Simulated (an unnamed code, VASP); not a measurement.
**One calculation of CaO, two programs**

Contents of INCAR:

```
PREC = Accurate
ENCUT = 520
EDIFF = 1E-7
ISMEAR = -1
SIGMA = 0.02
LREAL = F
LASPH = T
NELM = 80
ALGO = Normal
ISIF = 2
LWAVE = F
LCHARG = F
GGA = PE
NBANDS = 24
```

Contents of KPOINTS:

```
Automatic mesh
0
Gamma
  12 12 6
```

POSCAR

```
CaO
1.0
    3.9808379968      0.0497604750      0.0000000000
   -1.9473251630      3.4226265961      0.0000000000
    0.0000000000      0.0000000000      4.7704440668
Ca O
2 2
Direct
    0.3299086590      0.6667834163     -0.0625000000
    0.6700913410      0.3332165837      0.4375000000
    0.3306948290      0.6667529424      0.4375000000
    0.6693051710      0.3332470576      0.9375000000
```

Input for the unnamed code:

```yaml
crystal:
  lattice:
    - [3.9808379968, 0.049760475, 0.0]
    - [-1.947325163, 3.4226265961, 0.0]
    - [0.0, 0.0, 4.7704440668]
  atoms:
    - { symbol: Ca, position: [0.329908659, 0.6667834163, -0.0625] }
    - { symbol: Ca, position: [0.670091341, 0.3332165837, 0.4375] }
    - { symbol: O, position: [0.330694829, 0.6667529424, 0.4375] }
    - { symbol: O, position: [0.669305171, 0.3332470576, 0.9375] }
kpoints:
  mp_grid: { grid: [12, 12, 6] }
  band_path:
    path:
      - [0.0, 0.0, 0.0]
      - [0.5, 0.0, 0.0]
      - [0.3333333333, 0.3333333333, 0.0]
      - [0.0, 0.0, 0.5]
      - [0.5, 0.0, 0.5]
      - [0.3333333333, 0.3333333333, 0.5]
    npoints: 1
hamiltonian:
  xc: pbe
scf:
  occupations: { method: fermi_dirac, width: 0.02 }
  n_extra_bands: 5
output:
  forces: true
  stress: true
  eigenvalues: true
  write_density: true
  write_potential: true
  elf: true
  volumetric_format: npy
```

Change from the starting cell: shear_xy strain +2.5%.

Alike in both runs: task single point; functional PBE; k mesh 12 × 12 × 6; occupations fermi-dirac, width 0.02 eV; no spin polarisation.

```csv
,VASP,unnamed code
version,VASP 6.6.1,unnamed code
potentials or method,"VASP PAW PBE potentials, release 64 (Ca_sv, O)","plane waves, PAW"
plane-wave cutoff (eV),520,420
valence electrons in the cell,32,32
```

|  | VASP | unnamed code | unnamed code less VASP |
| --- | --- | --- | --- |
| gap on the k mesh at the Fermi level (eV) | 3.19 | 3.21 | +0.015 |
| pressure (GPa) | 2.3 | 1.8 | -0.52 |
| traceless stress, the component that is largest in VASP (GPa) | 0.33 | 0.31 | -0.025 |

With one functional, cell and mesh, what is left measures potentials, basis and numerics.

Run times:

- unnamed code: 3.3 s of wall time on 4 threads of an Intel Xeon 6975P-C (Granite Rapids), started by `dft run input.yaml --threads 4 --pin off --max-ram 4608MiB --backend cpu --events-out ev --progress --plain --runs-dir out`.

Each time is that of a single run on a shared host, so it is rough. A run may also have computed things that aren't shown. The unnamed code was a development build.
